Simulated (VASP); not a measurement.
# PrMgH (P4/mmm) in VASP: further runs, part 2 of 2

VASP 6.6.1.

### Step 3. Single point, PBE (17.03 Å³/atom)

This run uses another cell than the first one, of 17.03 Å³/atom.

File INCAR:

```
SYSTEM = PrMgH
ALGO = Normal
EDIFF = 1E-7
ENCUT = 520
GGA = PE
ISIF = 2
ISMEAR = 0
LASPH = .TRUE.
LCHARG = .FALSE.
LREAL = .FALSE.
LWAVE = .FALSE.
NBANDS = 15
NELM = 60
PREC = Accurate
SIGMA = 0.1
```

File KPOINTS:

```
k-points
0
G
  12 12 10
  0 0 0
```

File POSCAR:

```
PrMgH
1.0
    3.4598593816      0.0000000000      0.0000000000
    0.0000000000      3.4598593816      0.0000000000
    0.0000000000      0.0000000000      4.2672081942
Pr Mg H
1 1 1
Direct
    0.0000000000      0.0000000000      0.0000000000
    0.5000000000      0.5000000000      0.5000000000
    0.5000000000      0.5000000000      0.0000000000
```

Potentials or basis: VASP PAW PBE potentials, release 64 (Pr, Mg, H).

Run with:

```console
$ cat potpaw_PBE.64/Pr/POTCAR potpaw_PBE.64/Mg/POTCAR potpaw_PBE.64/H/POTCAR > POTCAR
$ mpirun -np 1 vasp_std > vasp.out
```

It took 3.8 min on 1 thread of Intel Xeon 8259CL, shared host; peak memory 0.32 GiB.

It converged, with:

| Property | Result |
| --- | --- |
| Free energy | -10.4366 eV |
| Pressure | 3.1 GPa |
| Band gap on the k mesh | zero (bands 8 and 9 overlap by 0.10 eV) |

Stress tensor (GPa, compression positive):
```
1.33 0.00 0.00
0.00 1.33 0.00
0.00 0.00 6.75
```

Levels at points of the mesh, in eV from the Fermi level:
| k point | band 6 | band 7 | band 8 | band 9 | band 10 | band 11 |
| --- | --- | --- | --- | --- | --- | --- |
| (0.00, 0.00, 0.00) | -2.93 | -0.79 | -0.08 | 0.07 | 0.11 | 0.11 |
| (0.50, 0.00, 0.00) | -2.49 | -0.53 | -0.48 | 0.07 | 0.08 | 0.11 |
| (0.50, 0.50, 0.00) | -0.10 | -0.10 | -0.08 | 0.19 | 0.19 | 0.34 |
| (0.00, 0.00, 0.50) | -2.96 | -0.41 | -0.05 | 0.00 | 0.11 | 0.11 |
| (0.50, 0.00, 0.50) | -3.44 | -0.70 | -0.24 | 0.11 | 0.11 | 0.18 |
| (0.50, 0.50, 0.50) | -1.57 | -1.57 | -0.52 | 0.17 | 0.17 | 0.20 |

Caveat: the stress differs along the axes, from 1 to 7 GPa; spin-orbit coupling is left out, which moves the levels of the heavy elements; semilocal functionals describe open f shells poorly, which spoils levels, moments and volumes. Spin polarisation is off, so any magnetic state and its effect on volume and gap are missing.

### Step 4. Single point, PBE (17.61 Å³/atom)

This run uses another cell than the first one, of 17.61 Å³/atom.

File INCAR:

```
PREC = Accurate
ENCUT = 520
EDIFF = 1E-6
ISMEAR = 0
SIGMA = 0.1
LREAL = F
LASPH = T
NELM = 60
ALGO = Normal
ISIF = 2
LWAVE = F
LCHARG = F
GGA = PE
NBANDS = 15
```

File KPOINTS:

```
Automatic mesh
0
Gamma
  12 12 10
```

File POSCAR:

```
PrMgH
1.0
    3.4939565515      0.0000000000      0.0000000000
    0.0000000000      3.4939565515      0.0000000000
    0.0000000000      0.0000000000      4.3269756251
Pr Mg H
1 1 1
Direct
    0.0000000000      0.0000000000      0.0000000000
    0.5000000000      0.5000000000      0.5000000000
    0.5000000000      0.5000000000      0.0000000000
```

Potentials or basis: VASP PAW PBE potentials, release 64 (Pr, Mg, H).

Run with:

```console
$ cat potpaw_PBE.64/Pr/POTCAR potpaw_PBE.64/Mg/POTCAR potpaw_PBE.64/H/POTCAR > POTCAR
$ mpirun -np 1 vasp_std > vasp.out
```

OUTCAR:

```text
PREC = Accurate
   ENCUT = 520
   EDIFF = 1E-6
   ISMEAR = 0
   LREAL = F
   LASPH = T
   NELM = 60
   ISIF = 2
   GGA = PE

 ion  position               nearest neighbor table
   1  0.000  0.000  0.000-   2 3.28   2 3.28   2 3.28   2 3.28   2 3.28   2 3.28   2 3.28   2 3.28

   2  0.500  0.500  0.500-   3 2.16   3 2.16   1 3.28   1 3.28   1 3.28   1 3.28   1 3.28   1 3.28
                             1 3.28   1 3.28
   3  0.500  0.500  0.000-   2 2.16   2 2.16

  LATTYP: Found a simple tetragonal cell.
[... 628 lines left out ...]

  FORCE on cell =-STRESS in cart. coord.  units (eV):
  Direction    XX          YY          ZZ          XY          YZ          ZX
  --------------------------------------------------------------------------------------
  -------------------------------------------------------------------------------------
  Total       -0.1176019     -0.1176019      1.4650602      0.0000000     -0.0000000     -0.0000000
  in kB       -3.5670185     -3.5670185     44.4371919      0.0000000     -0.0000000     -0.0000000
  external PRESSURE =      12.4343850 kB  Pullay stress =       0.0000000 kB

 VOLUME and BASIS-vectors are now :
 -----------------------------------------------------------------------------
  energy-cutoff  :      520.00
  volume of cell :       52.82
      direct lattice vectors                 reciprocal lattice vectors
     3.493956552  0.000000000  0.000000000     0.286208482  0.000000000  0.000000000
     0.000000000  3.493956552  0.000000000     0.000000000  0.286208482  0.000000000
     0.000000000  0.000000000  4.326975625     0.000000000  0.000000000  0.231108304

 POSITION                                       TOTAL-FORCE (eV/Angst)
 -----------------------------------------------------------------------------------
      0.00000      0.00000      0.00000         0.000000      0.000000      0.000000
      1.74698      1.74698      2.16349         0.000000      0.000000      0.000000
      1.74698      1.74698      0.00000         0.000000      0.000000      0.000000
 -----------------------------------------------------------------------------------
    total drift:                               -0.000000     -0.000000     -0.000000

  FREE ENERGIE OF THE ION-ELECTRON SYSTEM (eV)
  ---------------------------------------------------
  free  energy   TOTEN  =       -10.4654475475 eV

  energy  without entropy=      -10.3732641753  energy(sigma->0) =      -10.41935586
```

OSZICAR:

```text
N       E                     dE             d eps       ncg     rms          rms(c)
DAV:   1     0.126290100174E+03    0.12629E+03   -0.59576E+03  5111   0.184E+03
DAV:   2     0.210381941472E+01   -0.12419E+03   -0.11734E+03  7264   0.265E+02
DAV:   3    -0.135270074746E+02   -0.15631E+02   -0.14959E+02  8433   0.136E+02
DAV:   4    -0.141995507094E+02   -0.67254E+00   -0.64804E+00  8446   0.209E+01
[... 25 lines left out ...]
DAV:  30    -0.104654541323E+02    0.35358E-05   -0.29169E-05  6384   0.560E-02    0.177E-02
DAV:  31    -0.104654516868E+02    0.24455E-05   -0.21410E-05  5952   0.484E-02    0.110E-02
DAV:  32    -0.104654498822E+02    0.18046E-05   -0.15726E-05  5029   0.413E-02    0.158E-02
DAV:  33    -0.104654484434E+02    0.14388E-05   -0.11517E-05  4460   0.358E-02    0.531E-03
DAV:  34    -0.104654475475E+02    0.89595E-06   -0.84578E-06  3459   0.306E-02
   1 F= -.10465448E+02 E0= -.10419356E+02  d E =-.921834E-01
```

stdout:

```text
POSCAR found type information on POSCAR PrMgH
 POSCAR found :  3 types and       3 ions
 scaLAPACK will be used
 LDA part: xc-table for (Slater+PW92), standard interpolation
 POSCAR, INCAR and KPOINTS ok, starting setup
 FFT: planning ... GRIDC
 FFT: planning ... GRID_SOFT
 FFT: planning ... GRID
 WAVECAR not read
 entering main loop
```

Run time: 3.7 min. Hardware: 1 thread of Intel Xeon 8259CL, shared host; peak memory 0.32 GiB.

Results:

| Property | Result |
| --- | --- |
| Free energy | -10.4654 eV |
| Pressure | 1.2 GPa |
| Band gap on the k mesh | zero (bands 8 and 9 overlap by 0.09 eV) |

Stress tensor (GPa, compression positive):
```
-0.36  0.00  0.00
 0.00 -0.36  0.00
 0.00  0.00  4.44
```

Caveat: spin-orbit coupling is left out, which moves the levels of the heavy elements; semilocal functionals describe open f shells poorly, which spoils levels, moments and volumes. Spin polarisation is off, so any magnetic state and its effect on volume and gap are missing.

### Step 5. The runs side by side

```tsv
cell	gap on the mesh (eV)	pressure (GPa)
a = 3.527, b = 3.527, c = 4.386 Å, 3 atoms	none	-0.4
a = 3.460, b = 3.460, c = 4.267 Å, 3 atoms	none	3.1
a = 3.494, b = 3.494, c = 4.327 Å, 3 atoms	none	1.2
```

Alike in all rows: task single point; level PBE; potentials or basis VASP PAW PBE potentials, release 64 (Pr, Mg, H); no spin polarisation; k mesh 12 × 12 × 10; cutoff (eV) 520; smearing gaussian 0.1 eV.

Caveats: spin-orbit coupling is left out, which moves the levels of the heavy elements; semilocal functionals describe open f shells poorly, which spoils levels, moments and volumes; the stress differs along the axes, from 1 to 7 GPa (at least some runs).

Absolute energies hang on the potentials; compare differences alone.
